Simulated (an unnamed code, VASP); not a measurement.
**One calculation of Al2Cu, two programs**

```
Al Cu
1.0
    -3.02994    3.02994    2.43675
     3.02994   -3.02994    2.43675
     3.02994    3.02994   -2.43675
Al Cu
4 2
Cartesian
  0.9591 3.9890 0.0000
  2.0708 0.9591 0.0000
  2.0708 -0.9591 2.4367
  0.9591 2.0708 2.4367
  0.0000 0.0000 1.2184
  0.0000 0.0000 3.6551
```

Alike in both runs: functional PBE; k mesh 12 × 12 × 12; occupations methfessel-paxton of order 1, width 0.2 eV; no spin polarisation.

The unnamed code relaxed the structure, and its values are those at the end. VASP's run is a single point on that final structure, the one shown.

|  | VASP | unnamed code |
| --- | --- | --- |
| version | VASP 6.6.1 | unnamed code |
| potentials or method | VASP PAW PBE potentials, release 64 (Al, Cu) | scalar-relativistic, plane waves, PAW |
| plane-wave cutoff (eV) | 600 | 420 |
| valence electrons in the cell | 34 | 50 |

The unnamed code gave:

```
gap on the k mesh at the Fermi level (eV) : none
pressure (GPa)                            : 0.0
```

Problem. Estimate VASP's values.

Solution. gap on the k mesh at the Fermi level (eV): none; pressure (GPa): 0.2.

A gap of «none» marks a metal or a gap that the smearing closes. With one functional, cell and mesh, what is left measures potentials, basis and numerics. VASP's potentials hold 34 valence electrons a cell and the unnamed code's 50, so a difference there can come from the potentials and not from the codes.

Time and hardware:

- unnamed code: 18 s of wall time on 16 threads of an Intel Xeon at 2.5 GHz (Skylake/Cascade Lake), started by `dft run input.yaml --threads 16 --pin off --max-ram 40960MiB --backend cpu --events-out ev --progress --plain --runs-dir out`.

Each run was timed once on a shared host, so it is rough. The unnamed code's time covers its whole relaxation, of 4 steps. The unnamed code was a development build. These times show the scale of the cost.
